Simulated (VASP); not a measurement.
# CdSe (P1) in VASP: further runs

CdSe is run at these levels: PBE; tasks: single point.

All numbers are computed with VASP 6.6.1; they aren't measurements. Logs are shortened: lines on timing, memory, paths and dates and some standing lists are left out, and cuts for length are marked.

## 1. The cell of the first run

The typed cell holds 4 atoms: a = 4.298 Å, b = 4.298 Å, c = 7.015 Å, α = 90.00°, β = 90.00°, γ = 120.00°.

## 2. Single point, PBE (atom 1 (Cd) moved by (-0.225, -0.450) A along x and z)

Contents of INCAR:

```
SYSTEM = CdSe
PREC = Accurate
ENCUT = 520
EDIFF = 1E-6
ISMEAR = 0
SIGMA = 0.05
LREAL = .FALSE.
LASPH = .TRUE.
NELM = 60
ALGO = Normal
ISIF = 2
LWAVE = .FALSE.
LCHARG = .FALSE.
GGA = PE
NBANDS = 26
```

Contents of KPOINTS:

```
regular mesh
0
G
  6 6 4
  0 0 0
```

Contents of POSCAR:

```
CdSe
1.0
    4.2984999142      0.0000000000      0.0000000000
   -2.1492499571      3.7226101239      0.0000000000
    0.0000000000      0.0000000000      7.0152000000
Cd Se
2 2
Direct
    0.6143228247      0.3333333333     -0.0641464249
    0.3333333333      0.6666666667      0.5000000000
    0.6666666667      0.3333333333      0.3750000000
    0.3333333333      0.6666666667      0.8750000000
```

Potentials or basis: VASP PAW PBE potentials, release 64 (Cd, Se).

On the command line:

```bash
cat potpaw_PBE.64/Cd/POTCAR potpaw_PBE.64/Se/POTCAR > POTCAR
mpirun -np 1 vasp_std > vasp.out
```

OUTCAR:

```text
SYSTEM = CdSe
   PREC = Accurate
   ENCUT = 520
   EDIFF = 1E-6
   ISMEAR = 0
   LREAL = .FALSE.
   LASPH = .TRUE.
   NELM = 60
   ISIF = 2
   GGA = PE

 ion  position               nearest neighbor table
   1  0.614  0.333  0.936-   4 2.33   4 2.53   4 2.71   3 3.09
   2  0.333  0.667  0.500-   4 2.63   3 2.63   3 2.63   3 2.63
   3  0.667  0.333  0.375-   2 2.63   2 2.63   2 2.63   1 3.09
   4  0.333  0.667  0.875-   1 2.33   1 2.53   2 2.63   1 2.71

  LATTYP: Found a hexagonal cell.
 ALAT       =     4.2984999142
 C/A-ratio  =     1.6320111993

  Lattice vectors:

 A1 = (   4.2984999142,   0.0000000000,   0.0000000000)
 A2 = (  -2.1492499571,   3.7226101239,   0.0000000000)
 A3 = (   0.0000000000,   0.0000000000,   7.0152000000)

Analysis of symmetry for initial positions (statically):
=====================================================================
 Subroutine PRICEL returns:
 Original cell was already a primitive cell.

 Routine SETGRP: Setting up the symmetry group for a
 hexagonal supercell.

 Subroutine GETGRP returns: Found  1 space group operations
 (whereof  1 operations were pure point group operations)
 out of a pool of 24 trial point group operations.

The static configuration has the point symmetry C_1 .

Analysis of symmetry for dynamics (positions and initial velocities):
=====================================================================
 Subroutine PRICEL returns:
 Original cell was already a primitive cell.

 Routine SETGRP: Setting up the symmetry group for a
 hexagonal supercell.

 Subroutine GETGRP returns: Found  1 space group operations
 (whereof  1 operations were pure point group operations)
 out of a pool of 24 trial point group operations.

The dynamic configuration has the point symmetry C_1 .

 Subroutine INISYM returns: Found  1 space group operations
 (whereof  1 operations are pure point group operations),
 and found     1 'primitive' translations

----------------------------------------------------------------------------------------

                                     Primitive cell

  volume of cell :     112.2547

  direct lattice vectors                    reciprocal lattice vectors
     4.298499914  0.000000000  0.000000000     0.232639297  0.134314361  0.000000000
    -2.149249957  3.722610124  0.000000000     0.000000000  0.268628722  0.000000000
     0.000000000  0.000000000  7.015200000     0.000000000  0.000000000  0.142547611

  length of vectors
     4.298499914  4.298499914  7.015200000     0.268628722  0.268628722  0.142547611

  position of ions in fractional coordinates (direct lattice)
     0.614322825  0.333333333  0.935853575
     0.333333333  0.666666667  0.500000000
     0.666666667  0.333333333  0.375000000
     0.333333333  0.666666667  0.875000000

  ion indices of the primitive-cell ions
   primitive index   ion index
                 1           1
                 2           2
                 3           3
                 4           4

----------------------------------------------------------------------------------------

 KPOINTS: regular mesh

Automatic generation of k-mesh.
 Grid dimensions read from file:
 generate k-points for:    6    6    4

 Generating k-lattice:

  Cartesian coordinates                     Fractional coordinates (reciprocal lattice)
     0.038773216  0.022385727  0.000000000     0.166666667  0.000000000  0.000000000
     0.000000000  0.044771454  0.000000000     0.000000000  0.166666667  0.000000000
     0.000000000  0.000000000  0.035636903     0.000000000  0.000000000  0.250000000

  Length of vectors
     0.044771454  0.044771454  0.035636903

  Shift w.r.t. Gamma in fractional coordinates (k-lattice)
     0.000000000  0.000000000  0.000000000

 Subroutine IBZKPT returns following result:
 ===========================================

 Found     76 irreducible k-points:

 Following reciprocal coordinates:
            Coordinates               Weight
  0.000000  0.000000  0.000000      1.000000
  0.166667  0.000000  0.000000      2.000000
  0.000000  0.166667  0.000000      2.000000
 -0.166667  0.166667  0.000000      2.000000
  0.333333  0.000000  0.000000      2.000000
  0.000000  0.333333  0.000000      2.000000
[... 16 lines left out ...]
  0.000000  0.166667  0.250000      2.000000
 -0.166667  0.166667  0.250000      2.000000
 [... further k-points ...]
   k-points           NKPTS =     76   k-points in BZ     NKDIM =     76   number of bands    NBANDS=     26
   number of dos      NEDOS =    301   number of ions     NIONS =      4
   total plane-waves  NPLWV =  55296
   dimension x,y,z NGX =    32 NGY =   32 NGZ =   54
   dimension x,y,z NGXF=    64 NGYF=   64 NGZF=  108
   ions per type =               2   2
   NGX,Y,Z   is equivalent  to a cutoff of  12.38, 12.38, 12.80 a.u.
   NGXF,Y,Z  is equivalent  to a cutoff of  24.75, 24.75, 25.59 a.u.
 SYSTEM =  CdSe
   PREC   = accura    normal or accurate (medium, high low for compatibility)
   ISTART =      0    job   : 0-new  1-cont  2-samecut
   ICHARG =      2    charge: 1-file 2-atom 10-const
   ISPIN  =      1    spin polarized calculation?
   LNONCOLLINEAR =      F non collinear calculations
   LSORBIT =      F    spin-orbit coupling
   LASPH  =      T    aspherical Exc in radial PAW
   ENCUT  =  520.0 eV  38.22 Ry    6.18 a.u.   7.99  7.99 13.04*2*pi/ulx,y,z
   NELM   =     60;   NELMIN=  2; NELMDL= -5     # of ELM steps
   EDIFF  = 0.1E-05   stopping-criterion for ELM
   LREAL  =      F    real-space projection
   EDIFFG = 0.1E-04   stopping-criterion for IOM
   NSW    =      0    number of steps for IOM
   IBRION =     -1    ionic relax: 0-MD 1-quasi-New 2-CG
   NFREE  =      0    steps in history (QN), initial steepest desc. (CG)
   ISIF   =      2    stress and relaxation
   ISYM   =      2    0-nonsym 1-usesym 2-fastsym
   POTIM  = 0.5000    time-step for ionic-motion
   TEBEG  =    0.0;   TEEND  =   0.0 temperature during run
   PSTRESS=    0.0 pullay stress
   NELECT =      36.0000    total number of electrons
   NUPDOWN=      -1.0000    fix difference up-down
   EMIN   =  10.00;   EMAX   =-10.00  energy-range for DOS
   EFERMI =   0.00;   METHOD = LEGACY
   ISMEAR =     0;   SIGMA  =   0.05  broadening in eV -4-tet -1-fermi 0-gaus
   EFERMI_NEDOS =   21; number of points for ismear=-14 and -15
   IALGO  =     38    algorithm
   IMIX   =      4    mixing-type and parameters
     AMIX     =   0.40;   BMIX     =  1.00
     AMIX_MAG =   1.60;   BMIX_MAG =  1.00
  volume/ion in A,a.u.               =      28.06       189.38
  Fermi-wavevector in a.u.,A,eV,Ry     =   1.120575  2.117579 17.084668  1.255688
  Thomas-Fermi vector in A             =   2.257222
   LORBIT       =      0    0 simple, 1 ext, 2 COOP (PROOUT), +10 PAW based schemes
   GGA     = PE    functional components
   LHFCALC =     F    Hartree Fock is set to
   AEXX    =    0.0000 exact exchange contribution
   IVDW    =     0    specifies the selected vdW correction
   LEPSILON=     F    determine dielectric tensor
   LRPA    =     F    only Hartree local field effects (RPA)
 non-spin polarized calculation
 Gauss-broadening in eV      SIGMA  =   0.05
  energy-cutoff  :      520.00
  volume of cell :      112.25
 maximum number of plane-waves:      3042
   NGX = 15   NGY = 15   NGZ = 27

 number of electron      35.9999999 magnetization

 Free energy of the ion-electron system (eV)
  ---------------------------------------------------
  ext. energy  EPLUGINS =         0.00000000
  ---------------------------------------------------
  free energy    TOTEN  =       -10.29653684 eV

  energy without entropy =      -10.29653684  energy(sigma->0) =      -10.29653684

 E-fermi :   1.3844     XC(G=0):  -8.8789

 val. band max:        1.1716999141   @ k =   0.0000   0.0000   0.0000
 cond. band min:       1.5865255600   @ k =   0.0000   0.0000   0.0000
 fundamental gap:      0.4148256459
 Fermi energy:         1.3843964038

 k-point     1 :       0.0000    0.0000    0.0000
  band No.  band energies     occupation
      1     -12.3706      2.00000
      2     -10.8391      2.00000
      3      -7.7846      2.00000
      4      -7.6359      2.00000
      5      -7.2165      2.00000
      6      -7.1176      2.00000
[... 18 lines left out ...]
     25       8.0720      0.00000
     26       8.5256      0.00000

 k-point     2 :       0.1667    0.0000    0.0000
  band No.  band energies     occupation
      1     -12.3046      2.00000
      2     -10.7803      2.00000
      3      -7.7480      2.00000
      4      -7.5660      2.00000
      5      -7.2252      2.00000
      6      -7.1416      2.00000
[... 18 lines left out ...]
     25       8.3052      0.00000
     26       8.6052      0.00000

 k-point     3 :       0.0000    0.1667    0.0000
  band No.  band energies     occupation
      1     -12.2852      2.00000
      2     -10.7799      2.00000
      3      -7.7817      2.00000
      4      -7.5353      2.00000
      5      -7.2439      2.00000
      6      -7.1291      2.00000
[... 18 lines left out ...]
     25       8.2985      0.00000
     26       8.4888      0.00000

 k-point     4 :      -0.1667    0.1667    0.0000
  band No.  band energies     occupation
      1     -12.2776      2.00000
      2     -10.7797      2.00000
      3      -7.7573      2.00000
      4      -7.5473      2.00000
      5      -7.2540      2.00000
      6      -7.1149      2.00000
[... 18 lines left out ...]
     25       8.2945      0.00000
     26       8.3387      0.00000
[... 496 lines left out ...]
      1     -12.2968      2.00000
      2     -10.7844      2.00000
      3      -7.7481      2.00000
      4      -7.5666      2.00000
      5      -7.2258      2.00000
      6      -7.1435      2.00000
[... 18 lines left out ...]
     25       8.1837      0.00000
     26       8.4767      0.00000

 k-point    23 :       0.0000    0.1667    0.2500
  band No.  band energies     occupation
      1     -12.2773      2.00000
      2     -10.7843      2.00000
      3      -7.7818      2.00000
      4      -7.5353      2.00000
      5      -7.2469      2.00000
      6      -7.1294      2.00000
[... 18 lines left out ...]
     25       7.9791      0.00000
     26       8.3131      0.00000

 k-point    24 :      -0.1667    0.1667    0.2500
  band No.  band energies     occupation
      1     -12.2697      2.00000
      2     -10.7844      2.00000
      3      -7.7570      2.00000
      4      -7.5476      2.00000
      5      -7.2579      2.00000
      6      -7.1146      2.00000
[... 18 lines left out ...]
     25       8.2082      0.00000
     26       8.3562      0.00000

 [... further k-points ...]

------------------------ aborting loop because EDIFF is reached ----------------------------------------

  FORCE on cell =-STRESS in cart. coord.  units (eV):
  Direction    XX          YY          ZZ          XY          YZ          ZX
  --------------------------------------------------------------------------------------
  -------------------------------------------------------------------------------------
  Total        5.6877829      4.8391579      1.1959743     -2.8746205     -0.3249207      0.8763688
  in kB       81.1800027     69.0678346     17.0697789    -41.0285882     -4.6374941     12.5081465
  external PRESSURE =      55.7725387 kB  Pullay stress =       0.0000000 kB

 VOLUME and BASIS-vectors are now :
 -----------------------------------------------------------------------------
  energy-cutoff  :      520.00
  volume of cell :      112.25
      direct lattice vectors                 reciprocal lattice vectors
     4.298499914  0.000000000  0.000000000     0.232639297  0.134314361  0.000000000
    -2.149249957  3.722610124  0.000000000     0.000000000  0.268628722  0.000000000
     0.000000000  0.000000000  7.015200000     0.000000000  0.000000000  0.142547611

 POSITION                                       TOTAL-FORCE (eV/Angst)
 -----------------------------------------------------------------------------------
      1.92425      1.24087      6.56520         2.304303     -0.743470      1.387389
     -0.00000      2.48174      3.50760         0.003155      0.004546     -0.573693
      2.14925      1.24087      2.63070        -0.042067     -0.006107     -0.547159
     -0.00000      2.48174      6.13830        -2.265391      0.745031     -0.266536
 -----------------------------------------------------------------------------------
    total drift:                                0.000006     -0.000218     -0.000007

  FREE ENERGIE OF THE ION-ELECTRON SYSTEM (eV)
  ---------------------------------------------------
  free  energy   TOTEN  =       -10.2965368412 eV

  energy  without entropy=      -10.2965368412  energy(sigma->0) =      -10.29653684
```

It took 2 min on 1 thread of Intel Xeon Platinum 8488C (Sapphire Rapids), shared host; peak memory 0.35 GiB.

Results:

| Item | Value |
| --- | --- |
| Free energy | -10.2965 eV |
| Pressure | 5.6 GPa |
| Largest force | 2.791 eV/Å |
| Band gap on the k mesh | 0.41 eV |

Forces on the atoms (eV/Å):
```
Cd   2.304 -0.743  1.387
Cd   0.003  0.005 -0.574
Se  -0.042 -0.006 -0.547
Se  -2.265  0.745 -0.267
```

Caveat: the cell differs from its parent crystal (atom 1 (Cd) moved by (-0.225, -0.450) A along x and z); the stress differs along the axes, from 2 to 8 GPa; semilocal functionals underestimate gaps, and a narrow one can read as zero; forces of over 1 eV/Å act on the atoms, so gaps and moduli don't describe the material at rest.

## 3. Single point, PBE (atom 1 (Cd) moved by (-0.225, +0.000) A along x and z)

Contents of INCAR:

```
SYSTEM = CdSe
PREC = Accurate
ENCUT = 520
EDIFF = 1E-7
ISMEAR = 0
SIGMA = 0.05
LREAL = .False.
LASPH = .True.
NELM = 100
ALGO = Normal
ISIF = 2
LWAVE = .False.
LCHARG = .True.
GGA = PE
LELF = .True.
LVHAR = .True.
NBANDS = 26
```

Contents of KPOINTS:

```
regular mesh
0
Gamma
  6 6 4
  0 0 0
```

Edit POSCAR of step 2 so:

```diff
@@ -8,3 +8,3 @@
 Direct
-    0.6143228247      0.3333333333     -0.0641464249
+    0.6143228247      0.3333333333      0.0000000000
     0.3333333333      0.6666666667      0.5000000000
```

Potentials or basis: VASP PAW PBE potentials, release 64 (Cd, Se).

On the command line:

```bash
cat potpaw_PBE.64/Cd/POTCAR potpaw_PBE.64/Se/POTCAR > POTCAR
mpirun -np 1 vasp_std > vasp.out
```

It took 2.2 min on 1 thread of Intel Xeon Platinum 8488C (Sapphire Rapids), shared host; peak memory 0.35 GiB.

The run converged. Its results:

| Quantity | Value |
| --- | --- |
| Free energy | -10.7846 eV |
| Pressure | 3.9 GPa |
| Largest force | 1.341 eV/Å |
| Band gap on the k mesh | 0.65 eV |

Forces on the atoms (eV/Å):
```
Cd   1.235 -0.393  0.267
Cd   0.032  0.004 -0.017
Se  -0.005 -0.012 -0.031
Se  -1.261  0.400 -0.219
```

Stress tensor (GPa, compression positive):
```
 4.39 -2.03  1.49
-2.03  3.70 -0.51
 1.49 -0.51  3.57
```

Levels at points of the mesh, in eV from the valence-band top:
```
           k point  band 15  band 16  band 17  band 18  band 19  band 20  band 21  band 22
(0.00, 0.00, 0.00)    -0.68    -0.13    -0.05     0.00     0.65     2.19     5.67     5.99
(0.50, 0.00, 0.00)    -2.80    -1.93    -1.27    -0.78     2.99     3.23     4.71     6.15
(0.00, 0.50, 0.00)    -2.74    -1.87    -1.40    -0.75     3.18     3.25     4.68     6.07
(0.50, 0.50, 0.00)    -2.63    -1.88    -1.53    -0.79     3.21     3.48     4.70     6.04
(0.00, 0.00, 0.50)    -0.67    -0.47    -0.43    -0.24     2.34     2.39     5.71     5.82
(0.50, 0.00, 0.50)    -1.49    -1.44    -1.38    -1.27     2.68     2.98     4.60     4.91
(0.00, 0.50, 0.50)    -1.57    -1.46    -1.37    -1.18     2.87     2.90     4.74     4.82
(0.50, 0.50, 0.50)    -1.54    -1.41    -1.38    -1.30     2.78     3.09     4.73     4.99
```

Caveat: the cell differs from its parent crystal (atom 1 (Cd) moved by (-0.225, +0.000) A along x and z); the cell stands under pressure; semilocal functionals underestimate gaps, and a narrow one can read as zero; forces of over 1 eV/Å act on the atoms, so gaps and moduli don't describe the material at rest.

(Continued in part 2 of 2.)
